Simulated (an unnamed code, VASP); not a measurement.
**MgSe in VASP and in the unnamed code**

File INCAR:

```
SYSTEM = MgSe
  ALGO = Normal
  EDIFF = 1E-6
  ENCUT = 600
  GGA = PE
  GGA_COMPAT = .False.
  ISIF = 2
  ISMEAR = -1
  LASPH = .True.
  LCHARG = .False.
  LREAL = .False.
  LWAVE = .False.
  NBANDS = 11
  NELM = 120
  PREC = Accurate
  SIGMA = 0.02
```

Contents of KPOINTS:

```
k-points
0
Gamma
  8 8 8
  0 0 0
```

POSCAR

```
MgSe
1.0
    0.0000000000      2.7255000000      2.7255000000
    2.7255000000      0.0000000000      2.7255000000
    2.7255000000      2.7255000000      0.0000000000
Mg Se
1 1
Direct
    0.0000000000      0.0000000000      0.0000000000
    0.5000000000      0.5000000000      0.5311330031
```

Input for the unnamed code:

```yaml
crystal:
  lattice:
    - [0.0, 2.7255, 2.7255]
    - [2.7255, 0.0, 2.7255]
    - [2.7255, 2.7255, 0.0]
  atoms:
    - { symbol: Mg, position: [0.0, 0.0, 0.0] }
    - { symbol: Se, position: [0.5, 0.5, 0.5311330031] }
kpoints:
  mp_grid: { grid: [8, 8, 8] }
scf:
  occupations: { method: fermi_dirac, width: 0.02 }
hamiltonian:
  xc: pbe
  pseudopotentials: { kind: all_electron, lapw: { basis_error: 0.0005 } }
output:
  forces: true
  stress: true
  eigenvalues: true
```

Alike in both runs: task single point; functional PBE; k mesh 8 × 8 × 8; occupations fermi-dirac, width 0.02 eV; no spin polarisation.

```csv
,VASP,unnamed code
version,VASP 6.6.1,unnamed code
potentials or method,"VASP PAW PBE potentials, release 64 (Mg, Se), cutoff 600 eV","all-electron LAPW, scalar-relativistic"
```

|  | VASP | unnamed code | unnamed code less VASP |
| --- | --- | --- | --- |
| gap on the k mesh at the Fermi level (eV) | 1.81 | 1.83 | +0.018 |
| pressure (GPa) | 2.3 | 2.4 | +0.12 |
| traceless stress, the component that is largest in VASP (GPa) | -0.48 | -0.48 | +0.001 |
| rms of the force components (eV/Å) | 0.176 | 0.176 | -0.0003 |

Atom by atom the forces differ by 0.000 eV/Å (rms over components). The unnamed code ran all-electron here, and VASP with PAW potentials.
